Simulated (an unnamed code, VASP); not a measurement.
In4Ge: VASP beside the unnamed code

```xyz
5
Lattice="4.3791 0.0000 0.0000 0.0000 4.3791 0.0000 0.0000 0.0000 4.3791" Properties=species:S:1:pos:R:3 pbc="T T T"
In    2.1896    2.1896    2.1896
In    2.1896    0.0000    0.0000
In    0.0000    2.1896    0.0000
In    0.0000    0.0000    2.1896
Ge    0.0000    0.0000    0.0000
```

Alike in both runs: task relaxation of cell and atoms; functional PBE; k mesh 4 × 4 × 4; occupations gaussian, width 0.1 eV; no spin polarisation.

|  | VASP | unnamed code |
| --- | --- | --- |
| version | VASP 6.6.1 | unnamed code |
| potentials or method | VASP PAW PBE potentials, release 64 (In_d, Ge_d), cutoff 600 eV | scalar-relativistic, plane waves, PAW |
| valence electrons in the cell | 66 | 66 |

|  | VASP | unnamed code | unnamed code less VASP |
| --- | --- | --- | --- |
| gap on the k mesh at the Fermi level, each at its own relaxed structure (eV) | none | none | - |
| relaxed volume (Å³/atom) | 33.31 | 33.21 | -0.104 |
| relaxed cell length with the largest relative difference (Å) | 5.502 | 5.496 | -0.0057 |

A gap of «none» marks a metal or a gap that the smearing closes.

Noted on VASP's run: the volume moved by over 15 %.

Time and hardware:

- unnamed code: 36 s of wall time on 1 thread of an Intel Xeon at 2.7 GHz, started by `dft run input.yaml --threads 1 --pin off --max-ram 2560MiB --backend cpu --events-out ev --progress --plain --runs-dir out`.

Each run was timed once on a shared host, so it is rough. The unnamed code's time covers its whole relaxation, of 11 steps. The unnamed code was a development build. These times show the scale of the cost.
